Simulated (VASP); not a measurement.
Write the native input for VASP 6.6.1 that does the following.

```yaml
Task: single point
Functional: LDA
Potentials_or_basis: VASP PAW LDA potentials, release 64 (Ni)
Cutoff: 520 eV
k_mesh: 16 × 16 × 16
Occupations: fermi-dirac, width 0.1 eV
Spin: no spin polarisation
Dipole_correction: no
Further_INCAR_settings: ALGO = Normal; EDIFF = 1e-06; NBANDS = 11
```

The structure of Ni lies in POSCAR:

```
Ni
1.0
    0.0000000000      1.8188104652      1.8188104652
    1.8188104652      0.0000000000      1.8188104652
    1.8188104652      1.8188104652      0.0000000000
Ni
1
Direct
    0.0000000000      0.0000000000      0.0000000000
```

This cell differs from its parent crystal: volume scaled by 1.1.

These files were run (other wordings do the same):

INCAR

```
SYSTEM = Ni
PREC     = Accurate       ! precision mode
ENCUT    = 520            ! plane-wave cutoff, eV
EDIFF    = 1E-6           ! SCF threshold, eV
ISMEAR   = -1             ! smearing method
SIGMA    = 0.1            ! smearing width, eV
LREAL    = .FALSE.        ! projectors in reciprocal space
LASPH    = .TRUE.         ! aspherical terms in the spheres
NELM     = 80             ! most SCF steps
ALGO     = Normal         ! electronic algorithm
ISIF     = 2              ! what is computed and relaxed
LWAVE    = .FALSE.        ! write WAVECAR
LCHARG   = .FALSE.        ! write CHGCAR
NBANDS   = 11             ! bands
```

KPOINTS

```
Automatic mesh
0
G
  16 16 16
  0 0 0
```

Potentials or basis: VASP PAW LDA potentials, release 64 (Ni).

The run is started by

```console
$ cat potpaw_LDA.64/Ni/POTCAR > POTCAR
$ mpirun -np 1 vasp_std > vasp.out
```

Results of the run:

- Pressure: -29.6 GPa
- Band gap on the k mesh: zero (band 5 reaches 7.63 eV, above the bottom of band 6 at 6.82 eV)

Caveat: the run has no spin polarisation.

It took 16 s on 1 thread of Intel(R) Xeon(R) Platinum 8259CL CPU @ 2.50GHz (Skylake/Cascade Lake) (shared host), peak memory 0.13 GiB.
